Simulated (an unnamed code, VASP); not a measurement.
# One calculation of MgSe, two programs

```xyz
4
Lattice="4.1931 0.0000 0.0000 -2.0966 3.6314 0.0000 0.0000 0.0000 6.7710" Properties=species:S:1:pos:R:3 pbc="T T T"
Mg    2.0966    1.2105    3.3741
Mg    0.0000    2.4209    6.7595
Se    2.0966    1.2105    5.9360
Se    0.0000    2.4209    2.5505
```

Change from the starting cell: volume scaled by 0.98.

Alike in both runs: task single point; functional PBE; k mesh 7 × 7 × 4; occupations fermi-dirac, width 0.01 eV; no spin polarisation.

|  | VASP | unnamed code |
| --- | --- | --- |
| version | VASP 6.6.1 | unnamed code |
| potentials or method | VASP PAW PBE potentials, release 64 (Mg, Se), cutoff 600 eV | all-electron LAPW, scalar-relativistic |

The unnamed code gave:

* gap on the k mesh at the Fermi level (eV): 2.75
* pressure (GPa): 2.2
* rms of the force components (eV/Å): 0.007

Task: Estimate VASP's values.

Result: gap on the k mesh at the Fermi level (eV): 2.75; pressure (GPa): 2.1; rms of the force components (eV/Å): 0.007.

Atom by atom the forces differ by 0.000 eV/Å (rms over components). The unnamed code ran all-electron here, and VASP with PAW potentials.

How long it took:

|  | VASP | unnamed code |
| --- | --- | --- |
| wall time | not given | 46 s |
| run on | 1 core | 1 thread |
| processor | Intel Xeon 6975P-C (Granite Rapids) | Arm Neoverse V2 |
| launch command | `mpirun -np 1 vasp_std > vasp.out` | `dft run input.yaml --threads 1 --pin off --max-ram 6144MiB --backend cpu --events-out ev --progress --plain --runs-dir out` |

Each time is that of a single run on a host shared with other jobs, which can slow it. A time includes anything else that the run computed. The unnamed code was a development build.
